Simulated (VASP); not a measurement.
# LiHF2 (C2/m) in VASP: single point with r2SCAN

Aim: the single point of LiHF2 with r2SCAN.

All numbers are computed with VASP 6.6.1; they aren't measurements. Logs are shortened: lines on timing, memory, paths and dates and some standing lists are left out, and cuts for length are marked.

### 1 The cell of the first run

The structure is monoclinic, space group C2/m (No. 12). Conventional cell: a = 5.084 Å, b = 3.003 Å, c = 4.684 Å, α = 90.00°, β = 111.26°, γ = 90.00°. Within 2.6 Å of Li (site symmetry 2/m) lie 6 F at 1.99 to 2.02 Å. Within 1.5 Å of H (site symmetry 2/m) lie 2 F at 1.14 Å. Within 1.5 Å of F (site symmetry m) lie 1 H at 1.14 Å.

### 2 Single point, r2SCAN (uniaxial y strain +2.3%)

File POSCAR:

```
LiHF2
1.0
    2.5291183804     -1.5013741092     -0.2569579513
    2.5291183804      1.5013741092     -0.2569579513
   -2.9271925868      0.0000000000      4.6845733073
Li H F
1 1 2
Direct
    0.0000000000      0.0000000000      0.0000000000
    0.0000000000      0.0000000000      0.5000000000
    0.1736696824      0.1736696824      0.7601082517
    0.8263303176      0.8263303176      0.2398917483
```

File INCAR.step1:

```
ALGO = Normal
EDIFF = 1E-4
ENCUT = 520
GGA = PE
ISMEAR = 0
LASPH = True
LCHARG = False
LREAL = False
LWAVE = True
NBANDS = 17
NELM = 100
PREC = Accurate
SIGMA = 0.01
```

File INCAR.step2:

```
ALGO = Normal
EDIFF = 1E-6
ENCUT = 520
ISIF = 2
ISMEAR = 0
ISTART = 1
LASPH = True
LCHARG = True
LELF = True
LMIXTAU = True
LREAL = False
LVHAR = True
LWAVE = False
METAGGA = R2SCAN
NBANDS = 17
NELM = 100
PREC = Accurate
SIGMA = 0.01
```

File KPOINTS:

```
k-points
0
Gamma
  10 10 6
```

Potentials or basis: VASP PAW PBE potentials, release 64 (Li_sv, H, F).

Run with:

```bash
> cat potpaw_PBE.64/Li_sv/POTCAR potpaw_PBE.64/H/POTCAR potpaw_PBE.64/F/POTCAR > POTCAR
> cp INCAR.step1 INCAR
> mpirun -np 1 vasp_std > vasp.out
> cp INCAR.step2 INCAR
> mpirun -np 1 vasp_std > vasp.out
```

OUTCAR:

```text
EDIFF = 1E-6
   ENCUT = 520
   ISIF = 2
   ISMEAR = 0
   ISTART = 1
   LASPH = True
   LREAL = False
   METAGGA = R2SCAN
   NELM = 100
   PREC = Accurate

 ion  position               nearest neighbor table
   1  0.000  0.000  0.000-   3 1.99   4 1.99   4 2.02   4 2.02   3 2.02   3 2.02
   2  0.000  0.000  0.500-   3 1.14   4 1.14
   3  0.174  0.174  0.760-   2 1.14   1 1.99   1 2.02   1 2.02
   4  0.826  0.826  0.240-   2 1.14   1 1.99   1 2.02   1 2.02

  Warning from LATTYP: Got some problem with cell dimensions!
  Tried to take original basis but could not verify dimensions!
  LATTYP: Found a base centered monoclinic cell.
 ALAT       =     5.0842766136
 B/A-ratio  =     0.5905949748
 C/A-ratio  =     0.9211850893
 COS(beta)  =    -0.3626647301

  Lattice vectors:

 A1 = (  -2.5291183804,   1.5013741092,   0.2569579513)
 A2 = (  -2.5291183804,  -1.5013741092,   0.2569579513)
 A3 = (   2.1310441740,   0.0000000000,   4.1706574047)

Analysis of symmetry for initial positions (statically):
=====================================================================
 Subroutine PRICEL returns:
 Original cell was already a primitive cell.

 Routine SETGRP: Setting up the symmetry group for a
 base centered monoclinic supercell.

 Subroutine GETGRP returns: Found  4 space group operations
 (whereof  4 operations were pure point group operations)
 out of a pool of  4 trial point group operations.

The static configuration has the point symmetry C_2h.

Analysis of symmetry for dynamics (positions and initial velocities):
=====================================================================
 Subroutine PRICEL returns:
 Original cell was already a primitive cell.

 Routine SETGRP: Setting up the symmetry group for a
 base centered monoclinic supercell.

 Subroutine GETGRP returns: Found  4 space group operations
 (whereof  4 operations were pure point group operations)
 out of a pool of  4 trial point group operations.

The dynamic configuration has the point symmetry C_2h.

 Subroutine INISYM returns: Found  4 space group operations
 (whereof  4 operations are pure point group operations),
 and found     1 'primitive' translations

[... 96 lines left out ...]
   ENCUT  =  520.0 eV  38.22 Ry    6.18 a.u.   5.49  5.49 10.27*2*pi/ulx,y,z
   NELM   =    100;   NELMIN=  2; NELMDL=  0     # of ELM steps
   EDIFF  = 0.1E-05   stopping-criterion for ELM
   LREAL  =      F    real-space projection
   EDIFFG = 0.1E-04   stopping-criterion for IOM
   NSW    =      0    number of steps for IOM
   IBRION =     -1    ionic relax: 0-MD 1-quasi-New 2-CG
   NFREE  =      0    steps in history (QN), initial steepest desc. (CG)
   ISIF   =      2    stress and relaxation
   ISYM   =      2    0-nonsym 1-usesym 2-fastsym
   POTIM  = 0.5000    time-step for ionic-motion
   TEBEG  =    0.0;   TEEND  =   0.0 temperature during run
   PSTRESS=    0.0 pullay stress
   NELECT =      18.0000    total number of electrons
   NUPDOWN=      -1.0000    fix difference up-down
   EMIN   =  10.00;   EMAX   =-10.00  energy-range for DOS
   EFERMI =   0.00;   METHOD = LEGACY
   ISMEAR =     0;   SIGMA  =   0.01  broadening in eV -4-tet -1-fermi 0-gaus
   EFERMI_NEDOS =   21; number of points for ismear=-14 and -15
   IALGO  =     38    algorithm
   IMIX   =      4    mixing-type and parameters
     AMIX     =   0.40;   BMIX     =  1.00
     AMIX_MAG =   1.60;   BMIX_MAG =  1.00
  volume/ion in A,a.u.               =       8.33        56.21
  Fermi-wavevector in a.u.,A,eV,Ry     =   1.333342  2.519650 24.188437  1.777800
  Thomas-Fermi vector in A             =   2.462207
   LORBIT       =      0    0 simple, 1 ext, 2 COOP (PROOUT), +10 PAW based schemes
   METAGGA = R2SCAN    functional components
   LHFCALC =     F    Hartree Fock is set to
   AEXX    =    0.0000 exact exchange contribution
   IVDW    =     0    specifies the selected vdW correction
   LEPSILON=     F    determine dielectric tensor
   LRPA    =     F    only Hartree local field effects (RPA)
 non-spin polarized calculation
 Gauss-broadening in eV      SIGMA  =   0.01
  energy-cutoff  :      520.00
  volume of cell :       33.32
 maximum number of plane-waves:       924
 NGX is ok and might be reduce to    24
   NGX = 11   NGY = 11   NGZ = 21

 number of electron      17.9999995 magnetization

 Free energy of the ion-electron system (eV)
  ---------------------------------------------------
  ext. energy  EPLUGINS =         0.00000000
  ---------------------------------------------------
  free energy    TOTEN  =       -21.93149021 eV

  energy without entropy =      -21.93149021  energy(sigma->0) =      -21.93149021

 E-fermi :  -3.3134     XC(G=0):  -9.6816

 val. band max:       -3.3952203046   @ k =   0.0000   0.0000   0.5000
 cond. band min:       5.7483738528   @ k =   0.0000   0.0000   0.0000
 fundamental gap:      9.1435941574
 Fermi energy:        -3.3134416741

 k-point     1 :       0.0000    0.0000    0.0000
  band No.  band energies     occupation
      1     -45.0510      2.00000
      2     -25.6297      2.00000
      3     -24.1539      2.00000
      4      -9.1787      2.00000
      5      -3.8619      2.00000
      6      -3.8164      2.00000
[... 457 lines left out ...]
      4      -8.2064      2.00000
      5      -5.3917      2.00000
      6      -5.1282      2.00000
[... 9 lines left out ...]
     16      18.2590      0.00000
     17      19.8373      0.00000

 [... further k-points ...]

------------------------ aborting loop because EDIFF is reached ----------------------------------------

  FORCE on cell =-STRESS in cart. coord.  units (eV):
  Direction    XX          YY          ZZ          XY          YZ          ZX
  --------------------------------------------------------------------------------------
  -------------------------------------------------------------------------------------
  Total       -0.0935988     -0.3567768      0.0475038      0.0000000      0.0000000      0.0125295
  in kB       -4.5009937    -17.1567325      2.2843703      0.0000000      0.0000000      0.6025182
  external PRESSURE =      -6.4577853 kB  Pullay stress =       0.0000000 kB

 VOLUME and BASIS-vectors are now :
 -----------------------------------------------------------------------------
  energy-cutoff  :      520.00
  volume of cell :       33.32
      direct lattice vectors                 reciprocal lattice vectors
     2.529118380 -1.501374109 -0.256957951     0.211099067 -0.333028255  0.131906918
     2.529118380  1.501374109 -0.256957951     0.211099067  0.333028255  0.131906918
    -2.927192587  0.000000000  4.684573307     0.023158388  0.000000000  0.227937315

 POSITION                                       TOTAL-FORCE (eV/Angst)
 -----------------------------------------------------------------------------------
      0.00000      0.00000      0.00000         0.000000      0.000000      0.000000
     -1.46360      0.00000      2.34229         0.000000      0.000000      0.000000
     -1.34652      0.00000      3.47153         0.008810      0.000000      0.076799
      3.47757      0.00000      0.69913        -0.008810      0.000000     -0.076799
 -----------------------------------------------------------------------------------
    total drift:                               -0.000000     -0.000000      0.000000

  FREE ENERGIE OF THE ION-ELECTRON SYSTEM (eV)
  ---------------------------------------------------
  free  energy   TOTEN  =       -21.9314902119 eV

  energy  without entropy=      -21.9314902119  energy(sigma->0) =      -21.93149021
```

OSZICAR.step1:

```text
N       E                     dE             d eps       ncg     rms          rms(c)
DAV:   1     0.812790333657E+02    0.81279E+02   -0.95039E+03  5904   0.105E+03
DAV:   2    -0.155775363284E+02   -0.96857E+02   -0.94370E+02  7586   0.250E+02
DAV:   3    -0.192607127110E+02   -0.36832E+01   -0.36637E+01  7239   0.441E+01
DAV:   4    -0.193491844018E+02   -0.88472E-01   -0.88401E-01  6879   0.728E+00
DAV:   5    -0.193515221331E+02   -0.23377E-02   -0.23376E-02  6912   0.978E-01    0.652E+00
DAV:   6    -0.182228465912E+02    0.11287E+01   -0.23224E+00  6005   0.135E+01    0.207E+00
DAV:   7    -0.181993988243E+02    0.23448E-01   -0.97806E-02  7439   0.269E+00    0.132E+00
DAV:   8    -0.182007868141E+02   -0.13880E-02   -0.42469E-02  6750   0.211E+00    0.162E-01
DAV:   9    -0.182018919472E+02   -0.11051E-02   -0.45385E-03  6696   0.557E-01    0.826E-02
DAV:  10    -0.182022786725E+02   -0.38673E-03   -0.30497E-04  6061   0.181E-01    0.235E-02
DAV:  11    -0.182023354140E+02   -0.56741E-04   -0.78625E-05  5032   0.744E-02
   1 F= -.18202335E+02 E0= -.18202335E+02  d E =-.928482E-92
```

It took 3.9 min on 1 thread of Intel Xeon Platinum 8375C at 2.90GHz (Ice Lake), shared host; peak memory 0.2 GiB.

Results:

```
Free energy            : -21.9315 eV
Largest force          : 0.077 eV/Å
Band gap on the k mesh : 9.14 eV, indirect (least direct gap 9.33 eV)
```

Forces in eV/Å, atoms in the order of the input:
```
Li   0.000  0.000  0.000
H    0.000  0.000  0.000
F    0.009  0.000  0.077
F   -0.009  0.000 -0.077
```

Caveat: the cell differs from its parent crystal (uniaxial y strain +2.3%); the cutoff is under 1.25 times the usual one of these potentials, so pressure, stress and relaxed cells hold a basis-set (Pulay) error; the PAW data sets were made with another functional, which shifts forces and pressure a little. A k mesh can miss the band edges.
